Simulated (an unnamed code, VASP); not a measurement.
**One calculation of MnS, two programs**

```
CELL_PARAMETERS angstrom
0.00000 2.80000 2.80000
2.80000 0.00000 2.80000
2.80000 2.80000 0.00000
ATOMIC_POSITIONS crystal
Mn 0.96652 0.03348 0.03348
S 0.75000 0.75000 0.75000
```

Change from the starting cell: all Mn atoms moved +0.188 Å, as atom 1 along Cartesian [1 0 0].

Alike in both runs: task single point; functional r2SCAN; k mesh 10 × 10 × 10; occupations gaussian, width 0.05 eV; collinear spin.

```csv
,VASP,unnamed code
version,VASP 6.6.1,unnamed code
potentials or method,"VASP PAW PBE potentials, release 64 (Mn_pv, S)","scalar-relativistic, plane waves, PAW"
plane-wave cutoff (eV),520,500
valence electrons in the cell,19,21
```

The unnamed code gave:

- gap on the k mesh at the Fermi level (eV): 0.48
- least direct gap on the mesh (eV): 1.25
- pressure (GPa): 2.8
- traceless stress, the component that is largest in VASP (GPa): -5.10
- rms of the force components (eV/Å): 0.604
- net moment per atom (μB): 2.50
- size of the moment on the site where the two differ most (μB): 4.22

**Question.** What did VASP give for the same quantities?

**Answer.** gap on the k mesh at the Fermi level (eV): 0.47; least direct gap on the mesh (eV): 1.26; pressure (GPa): 2.8; traceless stress, the component that is largest in VASP (GPa): -5.13; rms of the force components (eV/Å): 0.605; net moment per atom (μB): 2.50; size of the moment on the site where the two differ most (μB): 4.46.

VASP's potentials were made for PBE, not for r2SCAN. Site moments also hang on the region over which each program counts them. Atom by atom the forces differ by 0.001 eV/Å (rms over components). VASP's potentials hold 19 valence electrons a cell and the unnamed code's 21, so a difference there can come from the potentials and not from the codes. The unnamed code's warnings: stability check not made.

Cost of the runs:

- unnamed code: 106 s of wall time on 1 thread of an Arm Neoverse V1, started by `dft run input.yaml --threads 1 --pin off --max-ram 2560MiB --backend cpu --events-out ev --progress --plain --runs-dir out`.

Each time is that of a single run on a shared host, so it is rough. A time includes anything else that the run computed. The unnamed code was a development build. These times show the scale of the cost.
